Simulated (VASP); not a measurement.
Here is a VASP 6.6.1 calculation.

Contents of INCAR:

```
  PREC = Accurate
  ENCUT = 500
  EDIFF = 1E-7
  ISMEAR = 0
  SIGMA = 0.15
  LREAL = False
  LASPH = True
  NELM = 120
  ALGO = Normal
  ISIF = 3
  LWAVE = False
  LCHARG = False
  GGA = PE
  IBRION = 2
  NSW = 36
  EDIFFG = -0.08
  GGA_COMPAT = False
  NELMIN = 4
```

File KPOINTS:

```
Automatic mesh
0
Gamma
  4 4 3
```

File POSCAR:

```
KBr
1.0
    3.7968516400      0.0000000000      0.0000000000
   -1.8984258200      3.2881699700      0.0000000000
    0.0000000000      0.0000000000      5.9111977000
K Br
1 1
Direct
    0.0000000000      0.0000000000      0.5000000000
    0.6666666700      0.3333333300      0.0000000000
```

Potentials or basis: VASP PAW PBE potentials, release 64 (K_sv, Br).

Run with:

```bash
$ cat potpaw_PBE.64/K_sv/POTCAR potpaw_PBE.64/Br/POTCAR > POTCAR
$ mpirun -np 1 vasp_std > vasp.out
```

(1) Predict the band gap on the k mesh.

(2) What does it give for the relaxed cell?

(3) Estimate the space group after relaxing (to 0.1 Å).

## Answers

(1) 4.04 eV.

(2) a = 4.587 Å, b = 4.587 Å, c = 4.226 Å, α = 90.00°, β = 90.00°, γ = 120.00°.

(3) P-6m2 (No. 187).

Caveat: the k points lie up to 0.50 Å⁻¹ apart in the final cell; a cell axis changed by over 15 % at a fixed basis, so the end point is rough.

Time and hardware: the PBE cell relaxation behind this (2 atoms in its input) took 81 s of wall time on one MPI rank of Intel Xeon 6975P-C (Granite Rapids). The host was shared, so the time is rough.
